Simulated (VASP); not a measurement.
# C21O in VASP: a series of runs

The runs below take C21O through single point, with PBE+D3(BJ).

All numbers are computed with VASP 6.6.1; they aren't measurements. Logs are shortened: lines on timing, memory, paths and dates and some standing lists are left out, and cuts for length are marked.

**1. The cell of the first run**

The cell holds a slab with vacuum, 22 atoms: a = 5.030 Å, b = 3.557 Å, c = 23.425 Å, α = 90.00°, β = 90.00°, γ = 90.00°.

**2. Single point, PBE+D3(BJ)**

Contents of INCAR:

```
SYSTEM = C21O
ALGO = Normal
DIPOL = 0.5 0.5 0.302
EDIFF = 1E-7
ENCUT = 520
GGA = PE
IDIPOL = 3
ISIF = 2
ISMEAR = 0
IVDW = 12
LASPH = .TRUE.
LCHARG = .FALSE.
LDIPOL = .TRUE.
LREAL = Auto
LWAVE = .FALSE.
NBANDS = 62
NELM = 60
PREC = Accurate
SIGMA = 0.05
```

Contents of KPOINTS:

```
k-points
0
G
  5 8 1
  0 0 0
```

Contents of POSCAR:

```
C21O
1.0
    5.0304222913      0.0000000000      0.0000000000
    0.0000000000      3.5570457144      0.0000000000
    0.0000000000      0.0000000000     23.4251415636
C O
21 1
Direct
    0.2500000000      0.0000000000      0.1707567055
    0.7500000000      0.0000000000      0.1707567055
    0.0000000000      0.2500000000      0.1707567055
    0.5000000000      0.2500000000      0.1707567055
    0.0000000000      0.5000000000      0.2244428517
    0.5000000000      0.5000000000      0.2244428517
    0.2500000000      0.7500000000      0.2244428517
    0.7500000000      0.7500000000      0.2244428517
    0.2500000000      0.0023818349      0.2779881475
    0.7500000000      0.0023818349      0.2779881475
    0.0000000000      0.2476181651      0.2779881475
    0.5000000000      0.2476181651      0.2779881475
    0.0000000000      0.5094747643      0.3331640773
    0.5000000000      0.5094747643      0.3331640773
    0.2500000000      0.7405252357      0.3331640773
    0.7500000000      0.7405252357      0.3331640773
    0.2500000000      0.0286707462      0.3788724836
    0.7500000000      0.0286707462      0.3788724836
    0.0000000000      0.2213292538      0.3788724836
    0.5000000000      0.2213292538      0.3788724836
    0.2500000000      0.0286707462      0.5731082362
    0.2500000000      0.0286707462      0.5240156833
```

Potentials or basis: VASP PAW PBE potentials, release 64 (C, O).

The run is started by

```console
> cat potpaw_PBE.64/C/POTCAR potpaw_PBE.64/O/POTCAR > POTCAR
> mpirun -np 1 vasp_std > vasp.out
```

OUTCAR:

```text
SYSTEM = C21O
   EDIFF = 1E-7
   ENCUT = 520
   GGA = PE
   ISIF = 2
   ISMEAR = 0
   IVDW = 12
   LASPH = .TRUE.
   LREAL = Auto
   NELM = 60
   PREC = Accurate
 IVDW          = 12

 ion  position               nearest neighbor table
   1  0.250  0.000  0.171-   3 1.54   4 1.54   7 1.54
   2  0.750  0.000  0.171-   3 1.54   4 1.54   8 1.54
   3  0.000  0.250  0.171-   1 1.54   2 1.54   5 1.54
   4  0.500  0.250  0.171-   1 1.54   2 1.54   6 1.54
   5  0.000  0.500  0.224-   7 1.54   8 1.54   3 1.54  11 1.54
   6  0.500  0.500  0.224-   7 1.54   8 1.54   4 1.54  12 1.54
   7  0.250  0.750  0.224-   5 1.54   6 1.54   1 1.54   9 1.54
   8  0.750  0.750  0.224-   5 1.54   6 1.54   2 1.54  10 1.54
   9  0.250  0.002  0.278-  11 1.53  12 1.53   7 1.54  15 1.59
  10  0.750  0.002  0.278-  11 1.53  12 1.53   8 1.54  16 1.59
  11  0.000  0.248  0.278-   9 1.53  10 1.53   5 1.54  13 1.59
  12  0.500  0.248  0.278-   9 1.53  10 1.53   6 1.54  14 1.59
  13  0.000  0.509  0.333-  19 1.48  16 1.50  15 1.50  11 1.59
  14  0.500  0.509  0.333-  20 1.48  16 1.50  15 1.50  12 1.59
  15  0.250  0.741  0.333-  17 1.48  14 1.50  13 1.50   9 1.59
  16  0.750  0.741  0.333-  18 1.48  14 1.50  13 1.50  10 1.59
  17  0.250  0.029  0.379-  19 1.43  20 1.43  15 1.48
  18  0.750  0.029  0.379-  19 1.43  20 1.43  16 1.48
  19  0.000  0.221  0.379-  17 1.43  18 1.43  13 1.48
  20  0.500  0.221  0.379-  17 1.43  18 1.43  14 1.48
  21  0.250  0.029  0.573-  22 1.15
  22  0.250  0.029  0.524-  21 1.15

  LATTYP: Found a simple orthorhombic cell.
 ALAT       =     3.5570457144
 B/A-ratio  =     1.4142135624
 C/A-ratio  =     6.5855610089

  Lattice vectors:

 A1 = (   0.0000000000,  -3.5570457144,   0.0000000000)
 A2 = (   5.0304222913,   0.0000000000,   0.0000000000)
 A3 = (   0.0000000000,   0.0000000000,  23.4251415636)

Analysis of symmetry for initial positions (statically):
=====================================================================
 Subroutine PRICEL returns:
 Original cell was already a primitive cell.

 Routine SETGRP: Setting up the symmetry group for a
 simple orthorhombic supercell.

 Subroutine GETGRP returns: Found  2 space group operations
 (whereof  1 operations were pure point group operations)
 out of a pool of  8 trial point group operations.

The static configuration has the point symmetry C_1 .
 The point group associated with its full space group is C_1h.

Analysis of symmetry for dynamics (positions and initial velocities):
=====================================================================
 Subroutine PRICEL returns:
 Original cell was already a primitive cell.

 Routine SETGRP: Setting up the symmetry group for a
 simple orthorhombic supercell.

 Subroutine GETGRP returns: Found  2 space group operations
 (whereof  1 operations were pure point group operations)
 out of a pool of  8 trial point group operations.

The dynamic configuration has the point symmetry C_1 .
 The point group associated with its full space group is C_1h.

 Subroutine INISYM returns: Found  2 space group operations
 (whereof  1 operations are pure point group operations),
 and found     1 'primitive' translations

----------------------------------------------------------------------------------------

                                     Primitive cell

  volume of cell :     419.1564

  direct lattice vectors                    reciprocal lattice vectors
     5.030422291  0.000000000  0.000000000     0.198790468  0.000000000  0.000000000
     0.000000000  3.557045714  0.000000000     0.000000000  0.281132175  0.000000000
     0.000000000  0.000000000 23.425141564     0.000000000  0.000000000  0.042689176

  length of vectors
     5.030422291  3.557045714 23.425141564     0.198790468  0.281132175  0.042689176

  position of ions in fractional coordinates (direct lattice)
     0.250000000  0.000000000  0.170756705
     0.750000000  0.000000000  0.170756705
     0.000000000  0.250000000  0.170756705
     0.500000000  0.250000000  0.170756705
     0.000000000  0.500000000  0.224442852
     0.500000000  0.500000000  0.224442852
[... 14 lines left out ...]
     0.250000000  0.028670746  0.573108236
     0.250000000  0.028670746  0.524015683

  ion indices of the primitive-cell ions
   primitive index   ion index
                 1           1
                 2           2
[... 35 lines left out ...]

  Length of vectors
     0.039758094  0.035141522  0.042689176

  Shift w.r.t. Gamma in fractional coordinates (k-lattice)
     0.000000000  0.000000000  0.000000000

 Subroutine IBZKPT returns following result:
 ===========================================

 Found     15 irreducible k-points:

 Following reciprocal coordinates:
            Coordinates               Weight
  0.000000  0.000000  0.000000      1.000000
  0.200000  0.000000  0.000000      2.000000
  0.400000  0.000000  0.000000      2.000000
  0.000000  0.125000  0.000000      2.000000
  0.200000  0.125000  0.000000      4.000000
  0.400000  0.125000  0.000000      4.000000
  0.000000  0.250000  0.000000      2.000000
  0.200000  0.250000  0.000000      4.000000
  0.400000  0.250000  0.000000      4.000000
  0.000000  0.375000  0.000000      2.000000
  0.200000  0.375000  0.000000      4.000000
  0.400000  0.375000  0.000000      4.000000
  0.000000  0.500000  0.000000      1.000000
  0.200000  0.500000  0.000000      2.000000
  0.400000  0.500000  0.000000      2.000000
   k-points           NKPTS =     15   k-points in BZ     NKDIM =     15   number of bands    NBANDS=     62
   number of dos      NEDOS =    301   number of ions     NIONS =     22
   total plane-waves  NPLWV = 201600
   dimension x,y,z NGX =    40 NGY =   28 NGZ =  180
   dimension x,y,z NGXF=    80 NGYF=   56 NGZF=  360
   ions per type =              21   1
   NGX,Y,Z   is equivalent  to a cutoff of  13.22, 13.09, 12.77 a.u.
   NGXF,Y,Z  is equivalent  to a cutoff of  26.44, 26.17, 25.55 a.u.
 SYSTEM =  C21O
   PREC   = accura    normal or accurate (medium, high low for compatibility)
   ISTART =      0    job   : 0-new  1-cont  2-samecut
   ICHARG =      2    charge: 1-file 2-atom 10-const
   ISPIN  =      1    spin polarized calculation?
   LNONCOLLINEAR =      F non collinear calculations
   LSORBIT =      F    spin-orbit coupling
   LASPH  =      T    aspherical Exc in radial PAW
   ENCUT  =  520.0 eV  38.22 Ry    6.18 a.u.   9.35  6.61 43.56*2*pi/ulx,y,z
   NELM   =     60;   NELMIN=  2; NELMDL= -5     # of ELM steps
   EDIFF  = 0.1E-06   stopping-criterion for ELM
   LREAL  =      T    real-space projection
   EDIFFG = 0.1E-05   stopping-criterion for IOM
   NSW    =      0    number of steps for IOM
   IBRION =     -1    ionic relax: 0-MD 1-quasi-New 2-CG
   NFREE  =      0    steps in history (QN), initial steepest desc. (CG)
   ISIF   =      2    stress and relaxation
   ISYM   =      2    0-nonsym 1-usesym 2-fastsym
   POTIM  = 0.5000    time-step for ionic-motion
   TEBEG  =    0.0;   TEEND  =   0.0 temperature during run
   PSTRESS=    0.0 pullay stress
   NELECT =      90.0000    total number of electrons
   NUPDOWN=      -1.0000    fix difference up-down
   EMIN   =  10.00;   EMAX   =-10.00  energy-range for DOS
   EFERMI =   0.00;   METHOD = LEGACY
   ISMEAR =     0;   SIGMA  =   0.05  broadening in eV -4-tet -1-fermi 0-gaus
   EFERMI_NEDOS =   21; number of points for ismear=-14 and -15
   IALGO  =     38    algorithm
   IMIX   =      4    mixing-type and parameters
     AMIX     =   0.40;   BMIX     =  1.00
     AMIX_MAG =   1.60;   BMIX_MAG =  1.00
  volume/ion in A,a.u.               =      19.05       128.57
  Fermi-wavevector in a.u.,A,eV,Ry     =   0.980310  1.852518 13.075315  0.961009
  Thomas-Fermi vector in A             =   2.111231
   LORBIT       =      0    0 simple, 1 ext, 2 COOP (PROOUT), +10 PAW based schemes
   GGA     = PE    functional components
   LHFCALC =     F    Hartree Fock is set to
   AEXX    =    0.0000 exact exchange contribution
   IVDW    =    12    specifies the selected vdW correction
   LEPSILON=     F    determine dielectric tensor
   LRPA    =     F    only Hartree local field effects (RPA)
 non-spin polarized calculation
 Gauss-broadening in eV      SIGMA  =   0.05
  energy-cutoff  :      520.00
  volume of cell :      419.16
 maximum number of plane-waves:     11336
 NGX is ok and might be reduce to    40

 dipolmoment           0.000000      0.000000      0.116733 electrons x Angstroem

 number of electron      90.0000002 magnetization

 dipolmoment           0.000000      0.000000     -0.038002 electrons x Angstroem

 Free energy of the ion-electron system (eV)
  ---------------------------------------------------
  ext. energy  EPLUGINS =         0.00000000
  ---------------------------------------------------
  free energy    TOTEN  =      -183.33025101 eV

  energy without entropy =     -183.32518018  energy(sigma->0) =     -183.32771560

 E-fermi :  -1.0989     XC(G=0):  -5.1928

 val. band max:       -1.1133018768   @ k =   0.4000   0.5000   0.0000
 cond. band min:      -1.0559240032   @ k =   0.4000   0.5000   0.0000
 fundamental gap:      0.0573778736
 Fermi energy:        -1.0989175408

 k-point     1 :       0.0000    0.0000    0.0000
  band No.  band energies     occupation
      1     -25.0840      2.00000
      2     -22.6185      2.00000
      3     -20.7444      2.00000
      4     -18.1720      2.00000
      5     -18.1717      2.00000
      6     -17.7064      2.00000
[... 889 lines left out ...]
     56       6.8333      0.00000
     57       7.0866      0.00000
 [bands above 57 left out]

------------------------ aborting loop because EDIFF is reached ----------------------------------------

 vacuum level on the upper side and lower side of the slab       (xc-potential included)        -0.195         0.181

 Edisp (eV)   -3.09743

 E8    (eV) :    -0.9281

  FORCE on cell =-STRESS in cart. coord.  units (eV):
  Direction    XX          YY          ZZ          XY          YZ          ZX
  --------------------------------------------------------------------------------------
  -------------------------------------------------------------------------------------
  Total      -8.24840    11.23276    -5.39394     0.00000    -0.01258     0.00000
  in kB     -31.52857    42.93595   -20.61773     0.00000    -0.04808     0.00000
  external pressure =       -3.07 kB  Pullay stress =        0.00 kB

 VOLUME and BASIS-vectors are now :
 -----------------------------------------------------------------------------
  energy-cutoff  :      520.00
  volume of cell :      419.16
      direct lattice vectors                 reciprocal lattice vectors
     5.030422291  0.000000000  0.000000000     0.198790468  0.000000000  0.000000000
     0.000000000  3.557045714  0.000000000     0.000000000  0.281132175  0.000000000
     0.000000000  0.000000000 23.425141564     0.000000000  0.000000000  0.042689176

 POSITION                                       TOTAL-FORCE (eV/Angst)
 -----------------------------------------------------------------------------------
      1.25761      0.00000      4.00000         0.000000      4.257379      0.937751
      3.77282      0.00000      4.00000         0.000000      4.259994      0.941047
      0.00000      0.88926      4.00000        -0.000957     -4.260150      0.939497
      2.51521      0.88926      4.00000         0.000957     -4.260150      0.939497
      0.00000      1.77852      5.25761        -0.000410      1.061004     -0.981425
      2.51521      1.77852      5.25761         0.000410      1.061004     -0.981425
[... 14 lines left out ...]
      1.25761      0.10198     13.42514         0.000000      0.009853     -0.730933
      1.25761      0.10198     12.27514         0.000000     -0.002954      0.733671
 -----------------------------------------------------------------------------------
    total drift:                               -0.000000      0.012281     -0.009097

  FREE ENERGIE OF THE ION-ELECTRON SYSTEM (eV)
  ---------------------------------------------------
  free  energy   TOTEN  =      -186.4276825658 eV

  energy  without entropy=     -186.4226117434  energy(sigma->0) =     -186.42514715

 vacuum level on the upper side and lower side of the slab         4.533         4.922
```

It took 30 min on 1 thread of AMD EPYC 7R13, shared host; peak memory 0.6 GiB.

Results:

```
Free energy                : -186.4277 eV
Largest force              : 4.363 eV/Å
Band gap on the k mesh     : zero (bands 45 and 46 overlap by 0.03 eV)
Dispersion energy per atom : -0.141 eV
```

Forces in eV/Å, atoms in the order of the input:
```
C    0.000  4.257  0.938
C    0.000  4.260  0.941
C   -0.001 -4.260  0.939
C    0.001 -4.260  0.939
C    0.000  1.061 -0.981
C    0.000  1.061 -0.981
C    0.000 -1.063 -0.978
C    0.000 -1.062 -0.984
C    0.000 -0.012  0.005
C    0.000 -0.014  0.016
C    0.000  0.014  0.010
C    0.000  0.014  0.010
C    0.005  0.000 -0.012
C   -0.005  0.000 -0.012
C    0.000 -0.001  0.000
C    0.000 -0.009 -0.013
C    0.000  0.004 -0.002
C    0.000 -0.005  0.061
C    0.002  0.003  0.051
C   -0.002  0.003  0.051
C    0.000  0.010 -0.731
O    0.000 -0.003  0.734
```

Levels at points of the mesh, in eV from the Fermi level:
```tsv
k point	band 41	band 42	band 43	band 44	band 45	band 46	band 47	band 48	band 49	band 50
(0.00, 0.00, 0.00)	-1.36	-0.81	-0.71	-0.71	-0.04	-0.04	0.13	1.51	3.01	3.35
(0.00, 0.50, 0.00)	-2.57	-0.55	-0.36	-0.16	-0.16	0.14	0.64	0.65	1.01	2.38
```

**3. Single point, PBE+D3(BJ)**

Contents of INCAR:

```
PREC = Accurate ; ENCUT = 520
EDIFF = 1E-7 ; ISMEAR = 0
SIGMA = 0.05 ; LREAL = Auto
LASPH = True ; NELM = 60
ALGO = Normal ; ISIF = 2
LWAVE = False ; LCHARG = True
LDIPOL = True ; IDIPOL = 3
DIPOL = 0.5 0.5 0.302 ; GGA = PE
IVDW = 12 ; LELF = True
LVHAR = True ; LVACPOTAV = True
NBANDS = 62
```

Contents of KPOINTS:

```
Automatic mesh
0
Gamma
  5 8 1
```

Changes to POSCAR since step 2:

```diff
@@ -28,3 +28,3 @@
     0.5000000000      0.2213292538      0.3788724836
-    0.2500000000      0.0286707462      0.5731082362
-    0.2500000000      0.0286707462      0.5240156833
+    0.2500000000      0.5286707462      0.5731082362
+    0.2500000000      0.5286707462      0.5240156833
```

Potentials or basis: VASP PAW PBE potentials, release 64 (C, O).

The run is started by

```console
> cat potpaw_PBE.64/C/POTCAR potpaw_PBE.64/O/POTCAR > POTCAR
> mpirun -np 1 vasp_std > vasp.out
```

It took 27 min on 1 thread of AMD EPYC 7R13, shared host; peak memory 0.6 GiB.

The run converged. Its results:

```yaml
Free_energy: -186.4374 eV
Largest_force: 4.362 eV/Å
Band_gap_on_the_k_mesh: zero (bands 45 and 46 overlap by 0.03 eV)
Dispersion_energy_per_atom: -0.141 eV
```

Forces on the atoms (eV/Å):
```
C    0.000  4.259  0.938
C    0.000  4.258  0.941
C    0.000 -4.260  0.939
C    0.000 -4.260  0.939
C    0.000  1.062 -0.981
C    0.000  1.062 -0.981
C    0.000 -1.064 -0.979
C    0.000 -1.062 -0.984
C    0.000 -0.013  0.007
C    0.000 -0.014  0.015
C    0.000  0.012  0.011
C    0.000  0.012  0.011
C    0.003  0.005 -0.007
C   -0.003  0.005 -0.007
C    0.000 -0.002 -0.002
C    0.000 -0.007 -0.015
C    0.000  0.002  0.040
C    0.000 -0.005  0.061
C    0.002 -0.003  0.043
C   -0.002 -0.003  0.043
C    0.000  0.008 -0.734
O    0.000  0.007  0.699
```

Levels at points of the mesh, in eV from the Fermi level:
```
           k point  band 43  band 44  band 45  band 46  band 47  band 48
(0.00, 0.00, 0.00)    -0.71    -0.71    -0.04    -0.04     0.13     1.51
(0.00, 0.50, 0.00)    -0.37    -0.16    -0.16     0.14     0.64     0.64
```

The gap in the log of VASP goes by the Fermi energy; the results here count the filled bands.